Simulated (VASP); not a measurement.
Write the native input for VASP 6.6.1 that does the following.

```yaml
Task: single point
Functional: PBEsol
Potentials_or_basis: VASP PAW PBE potentials, release 64 (Si, Mo_sv)
Cutoff: 520 eV
k_mesh: 20 × 20 × 20
Occupations: gaussian, width 0.15 eV
Spin: no spin polarisation
Dipole_correction: no
Further_INCAR_settings: ALGO = Normal; EDIFF = 1e-06; NBANDS = 18
```

The structure of Si2Mo lies in POSCAR:

```
Si2Mo
1.0
   -1.6747868345      1.6747868345      4.0084593000
    1.6747868345     -1.6747868345      4.0084593000
    1.6747868345      1.6747868345     -4.0084593000
Si Mo
2 1
Direct
    0.3350596655      0.3350596655      0.0000000000
    0.6649403345      0.6649403345      0.0000000000
    0.0000000000      0.0000000000      0.0000000000
```

This cell differs from its parent crystal: strain +0.050 along x and y, +0.025 along z.

One way to write it, as run:

INCAR

```
SYSTEM = Si2Mo
PREC     = Accurate       ! precision mode
ENCUT    = 520            ! plane-wave cutoff, eV
EDIFF    = 1E-6           ! SCF threshold, eV
ISMEAR   = 0              ! smearing method
SIGMA    = 0.15           ! smearing width, eV
LREAL    = .False.        ! projectors in reciprocal space
LASPH    = .True.         ! aspherical terms in the spheres
NELM     = 100            ! most SCF steps
ALGO     = Normal         ! electronic algorithm
ISIF     = 2              ! what is computed and relaxed
LWAVE    = .False.        ! write WAVECAR
LCHARG   = .True.         ! write CHGCAR
GGA      = PS             ! functional
LELF     = .True.         ! ELF
LVHAR    = .True.       
NBANDS   = 18             ! bands
```

KPOINTS

```
Automatic mesh
0
Gamma
  20 20 20
  0 0 0
```

Potentials or basis: VASP PAW PBE potentials, release 64 (Si, Mo_sv).

Command:

```sh
$ cat potpaw_PBE.64/Si/POTCAR potpaw_PBE.64/Mo_sv/POTCAR > POTCAR
$ mpirun -np 1 vasp_std > vasp.out
```

It gave:

```yaml
Pressure: -20.1 GPa
Largest_force: 0.205 eV/Å
Band_gap_on_the_k_mesh: zero (bands 11 and 12 overlap by 0.81 eV)
```

Caveat: the cell differs from its parent crystal (strain +0.050 along x and y, +0.025 along z); the cell stands under tension; the PAW data sets were made with another functional, which shifts forces and pressure a little.

Run time: 12 min on 1 thread of Intel(R) Xeon(R) Platinum 8375C CPU @ 2.90GHz (Ice Lake), with other jobs on the host, peak memory 0.59 GiB.
